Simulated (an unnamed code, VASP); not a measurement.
# One calculation of Sr2Li3Mo, two programs

```
Li Sr Mo
1.0
     5.65339    0.00000    0.00000
    -2.82670    4.89598    0.00000
     0.00000    0.00000   11.16566
Li Sr Mo
3 2 1
Direct
  0.00000 0.00000 0.22691
  0.00000 0.00000 0.77309
  0.00000 0.00000 0.50000
  0.33333 0.66667 0.00000
  0.66667 0.33333 0.00000
  0.00000 0.00000 0.00000
```

Alike in both runs: task single point; functional PBE; k mesh 6 × 6 × 2; occupations gaussian, width 0.1 eV; collinear spin.

|  | VASP | unnamed code |
| --- | --- | --- |
| version | VASP 6.6.1 | unnamed code |
| potentials or method | VASP PAW PBE potentials, release 64 (Li_sv, Sr_sv, Mo_sv) | scalar-relativistic, plane waves, PAW |
| plane-wave cutoff (eV) | 520 | 420 |
| valence electrons in the cell | 43 | 43 |

|  | VASP | unnamed code | unnamed code less VASP |
| --- | --- | --- | --- |
| gap on the k mesh at the Fermi level (eV) | none | none | - |
| rms of the force components (eV/Å) | 0.037 | 0.049 | +0.0120 |
| net moment per atom (μB) | 0.51 | 0.46 | -0.052 |
| size of the moment on the site where the two differ most (μB) | 2.28 | 1.84 | -0.437 |

Site moments also hang on the region over which each program counts them. Atom by atom the forces differ by 0.012 eV/Å (rms over components). A gap of «none» marks a metal or a gap that the smearing closes.

Noted on VASP's run: the cutoff is under 1.25 times that of the potentials, so the pressure is a little rough.

Cost of the runs:

|  | VASP | unnamed code |
| --- | --- | --- |
| wall time | not given | 11 s |
| run on | 1 core | 1 thread |
| processor | Intel Xeon 6975P-C (Granite Rapids) | Intel Xeon 6975P-C (Granite Rapids) |
| launch command | `mpirun -np 1 vasp_std > vasp.out` | `dft run input.yaml --threads 1 --pin off --max-ram 2560MiB --backend cpu --events-out ev --progress --plain --runs-dir out` |

Each time is that of a single run on a host shared with other jobs, which can slow it. A run may also have computed things that aren't shown. The unnamed code was a development build.
